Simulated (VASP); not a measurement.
Runs of VASP 6.6.1 on ZrGa3. The structure is that of space group I4/mmm (No. 139), or close to it. The cells are those of the table. 

```csv
task,cell,cutoff (eV),gap on the mesh (eV),pressure (GPa)
electric field gradients,"a = 5.175, b = 5.175, c = 5.138 Å, angles 134.7, 134.7, 65.0°, 4 atoms",400,none,-5.4
single point,"a = 5.155 Å, angles 135.0, 135.0, 65.5°, 4 atoms",520,none,-3.0
electric field gradients,"a = 5.263 Å, angles 135.7, 135.7, 64.5°, 4 atoms",520,none,-6.9
single point,"a = 5.084 Å, angles 135.0, 135.0, 65.5°, 4 atoms",520,none,(b)
electric field gradients,"a = 5.155 Å, angles 135.0, 135.0, 65.5°, 4 atoms",520,none,-3.1
single point,"a = 5.175 Å, angles 135.3, 135.3, 65.0°, 4 atoms",520,none,(c)
electric field gradients,"a = 5.120 Å, angles 135.0, 135.0, 65.5°, 4 atoms",520,none,-0.9
single point,"a = 5.160 Å, angles 135.7, 135.7, 64.5°, 4 atoms",520,none,(a)
```

Alike in all rows: level LDA; potentials or basis VASP PAW LDA potentials, release 64 (Zr_sv, Ga_d); no spin polarisation; k mesh 12 × 12 × 12; smearing fermi-dirac 0.03 eV.

**Question.** Estimate the missing entries.

**Answer.** (a) -1.0; (b) 1.7; (c) -3.2.

Caveats: the cell stands under tension (at least some runs).

A k mesh can miss the band edges, and the runs leave out spin-orbit coupling on Ga, Zr.

A gap of «none» marks levels without a gap at the run's occupations.

Run times: 8 timed runs behind this (inputs of 4 atoms) took 4.3 to 36 min of wall time each (median 6.3 min), on one MPI rank of various Intel Xeon processors. Launch command: `mpirun -np 1 vasp_std > vasp.out`. The hosts were shared with other jobs, which can slow a run.
